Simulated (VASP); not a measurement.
## SiGe: single point with HSE06

Crystal: SiGe.

```xyz
4
Lattice="3.9054 0.0000 0.0000 -1.9527 3.3822 0.0000 0.0000 0.0000 6.4506" Properties=species:S:1:pos:R:3 pbc="T T T"
Si    1.9527    1.1274    5.6412
Si    0.0000    2.2548    2.4159
Ge    1.9527    1.1274    3.2283
Ge    0.0000    2.2548    0.0031
```

| Property | Result |
| --- | --- |
| Program | VASP 6.6.1 |
| Task | single point |
| Functional | HSE06 |
| Potentials or basis | VASP PAW PBE potentials, release 64 (Si, Ge_d) |
| Cutoff | 520 eV |
| k mesh | 6 × 6 × 2 |
| Occupations | gaussian, width 0.01 eV |
| Spin | no spin polarisation |
| Dipole correction | no |
| Grid for exact exchange (PRECFOCK) | Normal |
| Further INCAR settings | ALGO = Normal; EDIFF = 1e-07; NBANDS = 26 |
| Share of exact exchange | 0.25 |
| Screening parameter | 0.2079 1/Å |

| Property | Result |
| --- | --- |
| Pressure | 0.1 GPa |
| Largest force | 0.030 eV/Å |
| Band gap on the k mesh | 0.98 eV (least direct gap 1.10 eV) |

Forces in eV/Å, atoms in the order of the input:
```
Si   0.000  0.000  0.030
Si   0.000  0.000  0.030
Ge   0.000  0.000 -0.030
Ge   0.000  0.000 -0.030
```

Stress tensor (GPa, compression positive):
```
 0.20  0.00  0.00
 0.00  0.20  0.00
 0.00  0.00 -0.24
```

Levels at points of the mesh, in eV from the valence-band top:
| k point | band 16 | band 17 | band 18 | band 19 | band 20 | band 21 |
| --- | --- | --- | --- | --- | --- | --- |
| (0.00, 0.00, 0.00) | -0.33 | 0.00 | 0.00 | 1.10 | 2.36 | 2.74 |
| (0.50, 0.00, 0.00) | -3.45 | -3.19 | -1.66 | 0.98 | 2.74 | 3.91 |
| (0.00, 0.00, 0.50) | -1.04 | -1.04 | -1.04 | 1.95 | 1.95 | 3.85 |
| (0.50, 0.00, 0.50) | -2.79 | -2.73 | -2.73 | 1.28 | 1.28 | 2.46 |

It took 94 min on 2 MPI ranks on AMD EPYC 7R43 64-Core Processor (Zen 3), on a shared host, peak memory 0.3 GiB a rank.

Caveat: the k points lie up to 0.49 Å⁻¹ apart; the PAW data sets were made with another functional, which shifts forces and pressure a little. A k mesh can miss the band edges.
